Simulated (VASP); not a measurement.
# Nb (Fd-3m) in VASP: a series of runs

Nb is run at these levels: revPBE; tasks: relaxation of cell and atoms, single point.

Program: VASP 6.6.1. These are calculated values, not measurements. Logs are shortened: lines on timing, memory, paths and dates and some standing lists are left out, and cuts for length are marked.

## (1) The cell of the first run

The structure is cubic, space group Fd-3m (No. 227). The conventional cell has a = 5.790 Å, b = 5.790 Å, c = 5.790 Å, α = 90.00°, β = 90.00°, γ = 90.00°. Nb (site symmetry -43m) has 4 Nb at 2.51 Å within 3.3 Å.

This isn't the form of Nb at room conditions, which is bcc.

## (2) Relaxation of cell and atoms, revPBE

INCAR reads:

```
SYSTEM = Nb
  PREC = Accurate
  ENCUT = 500
  EDIFF = 1E-7
  ISMEAR = -1
  SIGMA = 0.1
  LREAL = .FALSE.
  LASPH = .TRUE.
  NELM = 120
  ALGO = Normal
  ISIF = 3
  LWAVE = .FALSE.
  LCHARG = .FALSE.
  GGA = RE
  IBRION = 2
  NSW = 80
  EDIFFG = -0.01
  GGA_COMPAT = .FALSE.
  NELMIN = 4
```

KPOINTS reads:

```
regular mesh
0
G
  9 9 9
  0 0 0
```

POSCAR reads:

```
Nb
1.0
    0.0000000000      2.8951284430      2.8951284430
    2.8951284430      0.0000000000      2.8951284430
    2.8951284430      2.8951284430      0.0000000000
Nb
2
Direct
    0.1250000000      0.1250000000      0.1250000000
    0.8750000000      0.8750000000      0.8750000000
```

Potentials or basis: VASP PAW PBE potentials, release 64 (Nb_sv).

Started as:

```bash
$ cat potpaw_PBE.64/Nb_sv/POTCAR > POTCAR
$ mpirun -np 1 vasp_std > vasp.out
```

OUTCAR:

```text
SYSTEM = Nb
   PREC = Accurate
   ENCUT = 500
   EDIFF = 1E-7
   ISMEAR = -1
   LREAL = .FALSE.
   LASPH = .TRUE.
   NELM = 120
   ISIF = 3
   GGA = RE
   IBRION = 2
   NSW = 80
   EDIFFG = -0.01
   NELMIN = 4

 ion  position               nearest neighbor table
   1  0.125  0.125  0.125-   2 2.51   2 2.51   2 2.51   2 2.51
   2  0.875  0.875  0.875-   1 2.51   1 2.51   1 2.51   1 2.51

  LATTYP: Found a face centered cubic cell.
 ALAT       =     5.7902568860

  Lattice vectors:

 A1 = (   0.0000000000,   2.8951284430,   2.8951284430)
 A2 = (   2.8951284430,   0.0000000000,   2.8951284430)
 A3 = (   2.8951284430,   2.8951284430,   0.0000000000)

Analysis of symmetry for initial positions (statically):
=====================================================================
 Subroutine PRICEL returns:
 Original cell was already a primitive cell.

 Routine SETGRP: Setting up the symmetry group for a
 face centered cubic supercell.

 Subroutine GETGRP returns: Found 48 space group operations
 (whereof 12 operations were pure point group operations)
 out of a pool of 48 trial point group operations.

The static configuration has the point symmetry D_3d.
 The point group associated with its full space group is O_h .

Analysis of symmetry for dynamics (positions and initial velocities):
=====================================================================
 Subroutine PRICEL returns:
 Original cell was already a primitive cell.

 Routine SETGRP: Setting up the symmetry group for a
 face centered cubic supercell.

 Subroutine GETGRP returns: Found 48 space group operations
 (whereof 12 operations were pure point group operations)
 out of a pool of 48 trial point group operations.

The dynamic configuration has the point symmetry D_3d.
 The point group associated with its full space group is O_h .

 Subroutine INISYM returns: Found 48 space group operations
 (whereof 12 operations are pure point group operations),
 and found     1 'primitive' translations

----------------------------------------------------------------------------------------

                                     Primitive cell

  volume of cell :      48.5326

  direct lattice vectors                    reciprocal lattice vectors
     0.000000000  2.895128443  2.895128443    -0.172703909  0.172703909  0.172703909
     2.895128443  0.000000000  2.895128443     0.172703909 -0.172703909  0.172703909
     2.895128443  2.895128443  0.000000000     0.172703909  0.172703909 -0.172703909

  length of vectors
     4.094329909  4.094329909  4.094329909     0.299131946  0.299131946  0.299131946

  position of ions in fractional coordinates (direct lattice)
     0.125000000  0.125000000  0.125000000
     0.875000000  0.875000000  0.875000000

  ion indices of the primitive-cell ions
   primitive index   ion index
                 1           1
                 2           2

----------------------------------------------------------------------------------------

 KPOINTS: regular mesh

Automatic generation of k-mesh.
 Grid dimensions read from file:
 generate k-points for:    9    9    9

 Generating k-lattice:

  Cartesian coordinates                     Fractional coordinates (reciprocal lattice)
    -0.019189323  0.019189323  0.019189323     0.111111111  0.000000000  0.000000000
     0.019189323 -0.019189323  0.019189323     0.000000000  0.111111111  0.000000000
     0.019189323  0.019189323 -0.019189323     0.000000000  0.000000000  0.111111111

  Length of vectors
     0.033236883  0.033236883  0.033236883

  Shift w.r.t. Gamma in fractional coordinates (k-lattice)
     0.000000000  0.000000000  0.000000000

 Subroutine IBZKPT returns following result:
 ===========================================

 Found     35 irreducible k-points:

 Following reciprocal coordinates:
            Coordinates               Weight
  0.000000  0.000000  0.000000      1.000000
  0.111111  0.000000  0.000000      8.000000
  0.222222  0.000000  0.000000      8.000000
  0.333333  0.000000  0.000000      8.000000
  0.444444  0.000000  0.000000      8.000000
  0.111111  0.111111  0.000000      6.000000
[... 16 lines left out ...]
 -0.333333  0.333333  0.000000     12.000000
  0.444444  0.444444  0.000000      6.000000
 [... further k-points ...]
   k-points           NKPTS =     35   k-points in BZ     NKDIM =     35   number of bands    NBANDS=     17
   number of dos      NEDOS =    301   number of ions     NIONS =      2
   total plane-waves  NPLWV =  27000
   dimension x,y,z NGX =    30 NGY =   30 NGZ =   30
   dimension x,y,z NGXF=    60 NGYF=   60 NGZF=   60
   ions per type =               2
   NGX,Y,Z   is equivalent  to a cutoff of  12.18, 12.18, 12.18 a.u.
   NGXF,Y,Z  is equivalent  to a cutoff of  24.36, 24.36, 24.36 a.u.
 SYSTEM =  Nb
   PREC   = accura    normal or accurate (medium, high low for compatibility)
   ISTART =      0    job   : 0-new  1-cont  2-samecut
   ICHARG =      2    charge: 1-file 2-atom 10-const
   ISPIN  =      1    spin polarized calculation?
   LNONCOLLINEAR =      F non collinear calculations
   LSORBIT =      F    spin-orbit coupling
   LASPH  =      T    aspherical Exc in radial PAW
   ENCUT  =  500.0 eV  36.75 Ry    6.06 a.u.   7.46  7.46  7.46*2*pi/ulx,y,z
   NELM   =    120;   NELMIN=  4; NELMDL= -5     # of ELM steps
   EDIFF  = 0.1E-06   stopping-criterion for ELM
   LREAL  =      F    real-space projection
   EDIFFG = -.1E-01   stopping-criterion for IOM
   NSW    =     80    number of steps for IOM
   IBRION =      2    ionic relax: 0-MD 1-quasi-New 2-CG
   NFREE  =      1    steps in history (QN), initial steepest desc. (CG)
   ISIF   =      3    stress and relaxation
   ISYM   =      2    0-nonsym 1-usesym 2-fastsym
   POTIM  = 0.5000    time-step for ionic-motion
   TEBEG  =    0.0;   TEEND  =   0.0 temperature during run
   PSTRESS=    0.0 pullay stress
   NELECT =      26.0000    total number of electrons
   NUPDOWN=      -1.0000    fix difference up-down
   EMIN   =  10.00;   EMAX   =-10.00  energy-range for DOS
   EFERMI =   0.00;   METHOD = LEGACY
   ISMEAR =    -1;   SIGMA  =   0.10  broadening in eV -4-tet -1-fermi 0-gaus
   EFERMI_NEDOS =   21; number of points for ismear=-14 and -15
   IALGO  =     38    algorithm
   IMIX   =      4    mixing-type and parameters
     AMIX     =   0.40;   BMIX     =  1.00
     AMIX_MAG =   1.60;   BMIX_MAG =  1.00
  volume/ion in A,a.u.               =      24.27       163.76
  Fermi-wavevector in a.u.,A,eV,Ry     =   1.329601  2.512582 24.052920  1.767840
  Thomas-Fermi vector in A             =   2.458751
   LORBIT       =      0    0 simple, 1 ext, 2 COOP (PROOUT), +10 PAW based schemes
   GGA     = RE    functional components
   LHFCALC =     F    Hartree Fock is set to
   AEXX    =    0.0000 exact exchange contribution
   IVDW    =     0    specifies the selected vdW correction
   LEPSILON=     F    determine dielectric tensor
   LRPA    =     F    only Hartree local field effects (RPA)
 conjugate gradient relaxation of ions
 non-spin polarized calculation
  energy-cutoff  :      500.00
  volume of cell :       48.53
 maximum number of plane-waves:      1258
 NGX is ok and might be reduce to    30

--------------------------------------- Ionic step        1  -------------------------------------------

 number of electron      25.9999999 magnetization

 Free energy of the ion-electron system (eV)
  ---------------------------------------------------
  ext. energy  EPLUGINS =         0.00000000
  ---------------------------------------------------
  free energy    TOTEN  =       -14.57807249 eV

  energy without entropy =      -14.47190059  energy(sigma->0) =      -14.52498654

------------------------ aborting loop because EDIFF is reached ----------------------------------------

  FORCE on cell =-STRESS in cart. coord.  units (eV):
  Direction    XX          YY          ZZ          XY          YZ          ZX
  --------------------------------------------------------------------------------------
  -------------------------------------------------------------------------------------
  Total        1.8261844      1.8261844      1.8261844      0.0000000      0.0000000      0.0000000
  in kB       60.2867283     60.2867283     60.2867283      0.0000000      0.0000000      0.0000000
  external PRESSURE =      60.2867283 kB  Pullay stress =       0.0000000 kB
[... 21 lines left out ...]
  energy  without entropy=      -14.4719005948  energy(sigma->0) =      -14.52498654

--------------------------------------- Ionic step        2  -------------------------------------------

 number of electron      25.9999999 magnetization

 E-fermi :   6.0746     XC(G=0):  -9.9535

 val. band max:        6.0605396157   @ k =  -0.3333   0.3333   0.0000
 cond. band min:       6.1029111449   @ k =  -0.3333   0.3333   0.1111
 fundamental gap:      0.0423715293
 Fermi energy:         6.0746203726

 k-point     1 :       0.0000    0.0000    0.0000
  band No.  band energies     occupation
      1     -48.4180      2.00000
      2     -47.8781      2.00000
      3     -24.7716      2.00000
      4     -24.7716      2.00000
      5     -24.7716      2.00000
      6     -23.8302      2.00000
[... 9 lines left out ...]
     16       7.8824      0.00000
     17       7.8824      0.00000
[... 493 lines left out ...]
  energy  without entropy=      -14.4948161229  energy(sigma->0) =      -14.56059518

--------------------------------------- Ionic step        3  -------------------------------------------

 number of electron      26.0000003 magnetization

 Free energy of the ion-electron system (eV)
  ---------------------------------------------------
  ext. energy  EPLUGINS =         0.00000000
  ---------------------------------------------------
  free energy    TOTEN  =       -14.65029073 eV

  energy without entropy =      -14.52944124  energy(sigma->0) =      -14.58986599

 E-fermi :   6.5573     XC(G=0): -10.1727

 val. band max:        6.5506306367   @ k =  -0.4444   0.3333   0.1111
 cond. band min:       6.5826406821   @ k =  -0.3333   0.1111   0.0000
 fundamental gap:      0.0320100454
 Fermi energy:         6.5573462689

 k-point     1 :       0.0000    0.0000    0.0000
  band No.  band energies     occupation
      1     -47.9447      2.00000
      2     -47.3072      2.00000
      3     -24.3305      2.00000
      4     -24.3305      2.00000
      5     -24.3305      2.00000
      6     -23.2678      2.00000
[... 9 lines left out ...]
     16       8.4408      0.00000
     17       8.4408      0.00000
[... 489 lines left out ...]
  FREE ENERGIE OF THE ION-ELECTRON SYSTEM (eV)
  ---------------------------------------------------
  free  energy   TOTEN  =       -14.6502907322 eV

  energy  without entropy=      -14.5294412408  energy(sigma->0) =      -14.58986599

 reached required accuracy - stopping structural energy minimisation
```

Wall time 76 s (1 thread of Intel Xeon (Emerald Rapids), shared host); peak memory 0.18 GiB.

What came out:

| Property | Result |
| --- | --- |
| Free energy | -14.6503 eV |
| Relaxed volume | 26.31 Å³/atom |
| Relaxed cell | a = 4.206 Å, b = 4.206 Å, c = 4.206 Å, α = 60.00°, β = 60.00°, γ = 60.00° |
| Space group after relaxing (to 0.1 Å) | Fd-3m (No. 227) |
| Energy gained by relaxing | 36.1 meV/atom |
| Ionic steps | 3 |
| Pressure after relaxing | 0.0 GPa |
| Band gap on the k mesh | zero (bands 13 and 14 overlap by 0.97 eV) |

The path:
```
step  energy change (eV)  largest force (eV/Å)  pressure (GPa)  volume (Å³)
   1              0.0000                0.0000            6.03        48.53
   2             -0.0483                0.0000           -2.81        55.23
   3             -0.0722                0.0000           -0.01        52.63
```

Final structure:
```yaml
crystal:
  lattice:
    - [0.00000, 2.97438, 2.97438]
    - [2.97438, 0.00000, 2.97438]
    - [2.97438, 2.97438, 0.00000]
  atoms:
    - { symbol: Nb, position: [0.12500, 0.12500, 0.12500] }
    - { symbol: Nb, position: [0.87500, 0.87500, 0.87500] }
```

Caveat: the PAW data sets were made with another functional, which shifts forces and pressure a little.

## (3) Single point, revPBE

This run uses another cell than the first one, of 26.38 Å³/atom.

INCAR reads:

```
SYSTEM = Nb
PREC     = Accurate       ! precision mode
ENCUT    = 500            ! plane-wave cutoff, eV
EDIFF    = 1E-6           ! SCF threshold, eV
ISMEAR   = -1             ! smearing method
SIGMA    = 0.1            ! smearing width, eV
LREAL    = .FALSE.        ! projectors in reciprocal space
LASPH    = .TRUE.         ! aspherical terms in the spheres
NELM     = 120            ! most SCF steps
ALGO     = Normal         ! electronic algorithm
ISIF     = 2              ! what is computed and relaxed
LWAVE    = .FALSE.        ! write WAVECAR
LCHARG   = .FALSE.        ! write CHGCAR
GGA      = RE             ! functional
NBANDS   = 20             ! bands
GGA_COMPAT= .FALSE.
```

KPOINTS is that of step 2.

POSCAR reads:

```
Nb
1.0
    0.0000000000      2.9768944074      2.9768944074
    2.9768944074      0.0000000000      2.9768944074
    2.9768944074      2.9768944074      0.0000000000
Nb
2
Direct
    0.1250000000      0.1250000000      0.1250000000
    0.8750000000      0.8750000000      0.8750000000
```

Potentials or basis: VASP PAW PBE potentials, release 64 (Nb_sv).

Started as:

```bash
$ cat potpaw_PBE.64/Nb_sv/POTCAR > POTCAR
$ mpirun -np 1 vasp_std > vasp.out
```

It took 24 s on 1 thread of Intel Xeon 8481C, shared host; peak memory 0.18 GiB.

The run converged. Its results:

```yaml
Free_energy: -14.6549 eV
Pressure: -0.1 GPa
Band_gap_on_the_k_mesh: zero (bands 13 and 14 overlap by 0.96 eV)
```

Levels at points of the mesh, in eV from the Fermi level:
| k point | band 10 | band 11 | band 12 | band 13 | band 14 | band 15 | band 16 | band 17 |
| --- | --- | --- | --- | --- | --- | --- | --- | --- |
| (0.00, 0.00, 0.00) | -1.36 | -1.36 | -0.52 | -0.52 | -0.52 | 1.88 | 1.88 | 1.88 |

Caveat: the PAW data sets were made with another functional, which shifts forces and pressure a little.

The gap in the log of VASP goes by the Fermi energy; the results here count the filled bands.